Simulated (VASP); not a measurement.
# CdRuBrCl in VASP: single point with r2SCAN

Aim: the single point of CdRuBrCl with r2SCAN.

All numbers are computed with VASP 6.6.1; they aren't measurements. Logs are shortened: lines on timing, memory, paths and dates and some standing lists are left out, and cuts for length are marked.

## 1. The cell of the first run

The cell holds a disordered packing, 8 atoms: a = 5.639 Å, b = 5.493 Å, c = 6.383 Å, α = 70.78°, β = 92.50°, γ = 103.01°.

## 2. Single point, r2SCAN

Contents of POSCAR:

```
CdRuBrCl
1.0
    5.5676860000     -0.7697920000     -0.4586650000
   -0.4139030000      5.3423950000      1.2066520000
    0.3436670000      0.7573600000      6.3290350000
Cd Br Cl Ru
2 2 2 2
Direct
    0.9195670000      0.7697790000      0.9252060000
    0.8241940000      0.3001240000      0.7796530000
    0.4649780000      0.9148670000      0.3388430000
    0.9114230000      0.8216240000      0.4573500000
    0.3926440000      0.1497010000      0.6055600000
    0.4447110000      0.8335450000      0.9653780000
    0.1082900000      0.4395780000      0.3379960000
    0.3362620000      0.3216770000      0.9593560000
```

Contents of INCAR.step1:

```
PREC = Accurate
ENCUT = 520
ISMEAR = -1
SIGMA = 0.1
LREAL = False
LASPH = True
NELM = 80
NBANDS = 50
GGA = PE
ALGO = Normal
EDIFF = 1E-4
LWAVE = True
LCHARG = False
```

Contents of INCAR.step2:

```
PREC = Accurate
ENCUT = 520
EDIFF = 1E-6
ISMEAR = -1
SIGMA = 0.1
LREAL = False
LASPH = True
NELM = 80
ALGO = Normal
ISIF = 2
LWAVE = False
LCHARG = True
METAGGA = R2SCAN
LMIXTAU = True
LELF = True
LVHAR = True
NBANDS = 50
ISTART = 1
```

Contents of KPOINTS:

```
Automatic mesh
0
Gamma
  4 4 3
  0.5 0 0.5
```

Potentials or basis: VASP PAW PBE potentials, release 64 (Cd, Br, Cl, Ru_pv).

The run is started by

```sh
cat potpaw_PBE.64/Cd/POTCAR potpaw_PBE.64/Br/POTCAR potpaw_PBE.64/Cl/POTCAR potpaw_PBE.64/Ru_pv/POTCAR > POTCAR
cp INCAR.step1 INCAR
mpirun -np 1 vasp_std > vasp.out
cp INCAR.step2 INCAR
mpirun -np 1 vasp_std > vasp.out
```

OUTCAR:

```text
PREC = Accurate
   ENCUT = 520
   EDIFF = 1E-6
   ISMEAR = -1
   LREAL = False
   LASPH = True
   NELM = 80
   ISIF = 2
   METAGGA = R2SCAN
   ISTART = 1

 ion  position               nearest neighbor table
   1  0.920  0.770  0.925-   6 2.81   4 2.90   6 2.91   2 2.92   2 2.95   7 2.97   8 3.46
   2  0.824  0.300  0.780-   5 2.70   4 2.87   6 2.88   1 2.92   1 2.95   8 3.05   8 3.07   7 3.09

   3  0.465  0.915  0.339-   5 2.54   6 2.56   4 2.71   8 2.90   7 2.92
   4  0.911  0.822  0.457-   3 2.71   2 2.87   7 2.90   1 2.90
   5  0.393  0.150  0.606-   6 2.43   3 2.54   7 2.67   2 2.70   8 2.77
   6  0.445  0.834  0.965-   5 2.43   3 2.56   8 2.75   1 2.81   8 2.87   2 2.88   1 2.91
   7  0.108  0.440  0.338-   5 2.67   4 2.90   3 2.92   1 2.97   2 3.09   8 3.10
   8  0.336  0.322  0.959-   6 2.75   5 2.77   6 2.87   3 2.90   2 3.05   2 3.07   7 3.10   1 3.46

  LATTYP: Found a triclinic cell.
 ALAT       =     5.6393333560
 B/A-ratio  =     3.0171946309
 C/A-ratio  =     1.5427909707
 COS(alpha) =     0.0041791935
 COS(beta)  =     0.6802256739
 COS(gamma) =     0.7027357665

  Lattice vectors:

 A1 = (   5.5676860000,  -0.7697920000,  -0.4586650000)
 A2 = (  12.2366090000,  -5.3672590000,  10.5340880000)
 A3 = (   5.2240190000,  -1.5271520000,  -6.7877000000)

Analysis of symmetry for initial positions (statically):
=====================================================================
 Subroutine PRICEL returns:
 Original cell was already a primitive cell.

 Routine SETGRP: Setting up the symmetry group for a
 triclinic supercell.

 Subroutine GETGRP returns: Found  1 space group operations
 (whereof  1 operations were pure point group operations)
 out of a pool of  2 trial point group operations.

The static configuration has the point symmetry C_1 .

Analysis of symmetry for dynamics (positions and initial velocities):
=====================================================================
 Subroutine PRICEL returns:
 Original cell was already a primitive cell.

 Routine SETGRP: Setting up the symmetry group for a
 triclinic supercell.

 Subroutine GETGRP returns: Found  1 space group operations
 (whereof  1 operations were pure point group operations)
 out of a pool of  2 trial point group operations.

The dynamic configuration has the point symmetry C_1 .

 Subroutine INISYM returns: Found  1 space group operations
 (whereof  1 operations are pure point group operations),
 and found     1 'primitive' translations

----------------------------------------------------------------------------------------

                                     Primitive cell

  volume of cell :     181.8177

  direct lattice vectors                    reciprocal lattice vectors
     5.567686000 -0.769792000 -0.458665000     0.180941307  0.016688655 -0.011822162
    -0.413903000  5.342395000  1.206652000     0.024885727  0.194676891 -0.024647185
     0.343667000  0.757360000  6.329035000     0.008368263 -0.035906384  0.161844288

  length of vectors
     5.639333356  5.492586738  6.383446186     0.182093468  0.197802617  0.165990571

  position of ions in fractional coordinates (direct lattice)
     0.919567000  0.769779000  0.925206000
     0.824194000  0.300124000  0.779653000
     0.464978000  0.914867000  0.338843000
     0.911423000  0.821624000  0.457350000
     0.392644000  0.149701000  0.605560000
     0.444711000  0.833545000  0.965378000
     0.108290000  0.439578000  0.337996000
     0.336262000  0.321677000  0.959356000

  ion indices of the primitive-cell ions
   primitive index   ion index
                 1           1
                 2           2
                 3           3
                 4           4
                 5           5
                 6           6
                 7           7
                 8           8

----------------------------------------------------------------------------------------

 KPOINTS: Automatic mesh

Automatic generation of k-mesh.
 Grid dimensions read from file:
 generate k-points for:    4    4    3

 Generating k-lattice:

  Cartesian coordinates                     Fractional coordinates (reciprocal lattice)
     0.045235327  0.004172164 -0.002955540     0.250000000  0.000000000  0.000000000
     0.006221432  0.048669223 -0.006161796     0.000000000  0.250000000  0.000000000
     0.002789421 -0.011968795  0.053948096     0.000000000  0.000000000  0.333333333

  Length of vectors
     0.045523367  0.049450654  0.055330190

  Shift w.r.t. Gamma in fractional coordinates (k-lattice)
     0.500000000  0.000000000  0.500000000

 Subroutine IBZKPT returns following result:
 ===========================================

 Found     24 irreducible k-points:

 Following reciprocal coordinates:
            Coordinates               Weight
  0.125000  0.000000  0.166667      2.000000
  0.375000  0.000000  0.166667      2.000000
 -0.375000 -0.000000  0.166667      2.000000
 -0.125000  0.000000  0.166667      2.000000
  0.125000  0.250000  0.166667      2.000000
  0.375000  0.250000  0.166667      2.000000
[... 16 lines left out ...]
  0.125000  0.500000  0.500000      2.000000
  0.375000  0.500000  0.500000      2.000000
   k-points           NKPTS =     24   k-points in BZ     NKDIM =     24   number of bands    NBANDS=     50
   number of dos      NEDOS =    301   number of ions     NIONS =      8
   total plane-waves  NPLWV =  84672
   dimension x,y,z NGX =    42 NGY =   42 NGZ =   48
   dimension x,y,z NGXF=    84 NGYF=   84 NGZF=   96
   ions per type =               2   2   2   2
   NGX,Y,Z   is equivalent  to a cutoff of  12.38, 12.71, 12.50 a.u.
   NGXF,Y,Z  is equivalent  to a cutoff of  24.76, 25.42, 25.00 a.u.
 SYSTEM =  unknown system
   PREC   = accura    normal or accurate (medium, high low for compatibility)
   ISTART =      1    job   : 0-new  1-cont  2-samecut
   ICHARG =      0    charge: 1-file 2-atom 10-const
   ISPIN  =      1    spin polarized calculation?
   LNONCOLLINEAR =      F non collinear calculations
   LSORBIT =      F    spin-orbit coupling
   LASPH  =      T    aspherical Exc in radial PAW
   ENCUT  =  520.0 eV  38.22 Ry    6.18 a.u.  10.49 10.21 11.87*2*pi/ulx,y,z
   NELM   =     80;   NELMIN=  2; NELMDL=  0     # of ELM steps
   EDIFF  = 0.1E-05   stopping-criterion for ELM
   LREAL  =      F    real-space projection
   EDIFFG = 0.1E-04   stopping-criterion for IOM
   NSW    =      0    number of steps for IOM
   IBRION =     -1    ionic relax: 0-MD 1-quasi-New 2-CG
   NFREE  =      0    steps in history (QN), initial steepest desc. (CG)
   ISIF   =      2    stress and relaxation
   ISYM   =      2    0-nonsym 1-usesym 2-fastsym
   POTIM  = 0.5000    time-step for ionic-motion
   TEBEG  =    0.0;   TEEND  =   0.0 temperature during run
   PSTRESS=    0.0 pullay stress
   NELECT =      80.0000    total number of electrons
   NUPDOWN=      -1.0000    fix difference up-down
   EMIN   =  10.00;   EMAX   =-10.00  energy-range for DOS
   EFERMI =   0.00;   METHOD = LEGACY
   ISMEAR =    -1;   SIGMA  =   0.10  broadening in eV -4-tet -1-fermi 0-gaus
   EFERMI_NEDOS =   21; number of points for ismear=-14 and -15
   IALGO  =     38    algorithm
   IMIX   =      4    mixing-type and parameters
     AMIX     =   0.40;   BMIX     =  1.00
     AMIX_MAG =   1.60;   BMIX_MAG =  1.00
  volume/ion in A,a.u.               =      22.73       153.37
  Fermi-wavevector in a.u.,A,eV,Ry     =   1.245163  2.353016 21.094882  1.550430
  Thomas-Fermi vector in A             =   2.379397
   LORBIT       =      0    0 simple, 1 ext, 2 COOP (PROOUT), +10 PAW based schemes
   METAGGA = R2SCAN    functional components
   LHFCALC =     F    Hartree Fock is set to
   AEXX    =    0.0000 exact exchange contribution
   IVDW    =     0    specifies the selected vdW correction
   LEPSILON=     F    determine dielectric tensor
   LRPA    =     F    only Hartree local field effects (RPA)
 non-spin polarized calculation
  energy-cutoff  :      520.00
  volume of cell :      181.82
 maximum number of plane-waves:      4914
 NGX is ok and might be reduce to    42

 number of electron      80.0000004 magnetization

 Free energy of the ion-electron system (eV)
  ---------------------------------------------------
  ext. energy  EPLUGINS =         0.00000000
  ---------------------------------------------------
  free energy    TOTEN  =      -122.62285220 eV

  energy without entropy =     -122.31391660  energy(sigma->0) =     -122.46838440

 E-fermi :   3.8786     XC(G=0): -10.6374

 val. band max:        3.8550622431   @ k =  -0.1250   0.0000   0.1667
 cond. band min:       3.8786385382   @ k =  -0.3750   0.5000   0.1667
 fundamental gap:      0.0235762952
 Fermi energy:         3.8786337614

 k-point     1 :       0.1250    0.0000    0.1667
  band No.  band energies     occupation
      1     -39.3988      2.00000
      2     -39.3720      2.00000
      3     -39.3296      2.00000
      4     -39.2421      2.00000
      5     -39.1674      2.00000
      6     -39.0481      2.00000
[... 42 lines left out ...]
     49       9.3323      0.00000
     50       9.9499      0.00000

 k-point     2 :       0.3750    0.0000    0.1667
  band No.  band energies     occupation
      1     -39.3988      2.00000
      2     -39.3720      2.00000
      3     -39.3296      2.00000
      4     -39.2421      2.00000
      5     -39.1674      2.00000
      6     -39.0482      2.00000
[... 42 lines left out ...]
     49       8.8832      0.00000
     50       9.7351      0.00000

 k-point     3 :      -0.3750   -0.0000    0.1667
  band No.  band energies     occupation
      1     -39.3988      2.00000
      2     -39.3720      2.00000
      3     -39.3296      2.00000
      4     -39.2421      2.00000
      5     -39.1674      2.00000
      6     -39.0482      2.00000
[... 1102 lines left out ...]
     49       9.5706      0.00000
     50      10.2807      0.00000

 k-point    24 :       0.3750    0.5000    0.5000
  band No.  band energies     occupation
      1     -39.3988      2.00000
      2     -39.3723      2.00000
      3     -39.3294      2.00000
      4     -39.2419      2.00000
      5     -39.1678      2.00000
      6     -39.0481      2.00000
[... 42 lines left out ...]
     49       9.0178      0.00000
     50      10.3093      0.00000

------------------------ aborting loop because EDIFF is reached ----------------------------------------

  FORCE on cell =-STRESS in cart. coord.  units (eV):
  Direction    XX          YY          ZZ          XY          YZ          ZX
  --------------------------------------------------------------------------------------
  -------------------------------------------------------------------------------------
  Total        2.5207924     -5.8678855      4.3211579     -1.8561691     -1.2767168      0.1039467
  in kB       22.2132173    -51.7077947     38.0780347    -16.3565581    -11.2504261      0.9159781
  external PRESSURE =       2.8611524 kB  Pullay stress =       0.0000000 kB

 VOLUME and BASIS-vectors are now :
 -----------------------------------------------------------------------------
  energy-cutoff  :      520.00
  volume of cell :      181.82
      direct lattice vectors                 reciprocal lattice vectors
     5.567686000 -0.769792000 -0.458665000     0.180941307  0.016688655 -0.011822162
    -0.413903000  5.342395000  1.206652000     0.024885727  0.194676891 -0.024647185
     0.343667000  0.757360000  6.329035000     0.008368263 -0.035906384  0.161844288

 POSITION                                       TOTAL-FORCE (eV/Angst)
 -----------------------------------------------------------------------------------
      5.11921      4.10530      6.36274         0.294128     -0.449433      0.607640
      4.73257      1.55940      4.91857         0.747207      0.262193      0.247400
      2.32663      4.78627      3.03521        -1.882487      0.092588     -0.631320
      4.89162      4.03421      3.46796         1.141826     -0.683843     -0.094170
      2.33227      0.95613      3.83316        -1.511783      4.197190     -0.627112
      2.46277      4.84193      6.91174         0.220885     -3.537208     -0.379427
      0.53714      2.52102      2.61994         1.234129      0.332822      0.149663
      2.06876      2.18625      6.30572        -0.243904     -0.214309      0.727326
 -----------------------------------------------------------------------------------
    total drift:                               -0.000779      0.001051      0.000943

  FREE ENERGIE OF THE ION-ELECTRON SYSTEM (eV)
  ---------------------------------------------------
  free  energy   TOTEN  =      -122.6228521982 eV

  energy  without entropy=     -122.3139165985  energy(sigma->0) =     -122.46838440
```

It took 24 min on 1 thread of Intel Xeon 8481C, shared host; peak memory 0.43 GiB.

Results:

```yaml
Free_energy: -122.6229 eV
Pressure: 0.3 GPa
Largest_force: 4.505 eV/Å
Band_gap_on_the_k_mesh: zero (bands 40 and 41 overlap by 0.24 eV)
```

Forces in eV/Å, atoms in the order of the input:
```
Cd   0.294 -0.449  0.608
Cd   0.747  0.262  0.247
Br  -1.882  0.093 -0.631
Br   1.142 -0.684 -0.094
Cl  -1.512  4.197 -0.627
Cl   0.221 -3.537 -0.379
Ru   1.234  0.333  0.150
Ru  -0.244 -0.214  0.727
```

Levels at points of the mesh, in eV from the Fermi level:
| k point | band 38 | band 39 | band 40 | band 41 | band 42 | band 43 |
| --- | --- | --- | --- | --- | --- | --- |
| (0.12, 0.00, 0.17) | -0.56 | -0.29 | -0.14 | 0.04 | 0.51 | 0.62 |

Caveat: the PAW data sets were made with another functional, which shifts forces and pressure a little.

The gap in the log of VASP goes by the Fermi energy; the results here count the filled bands.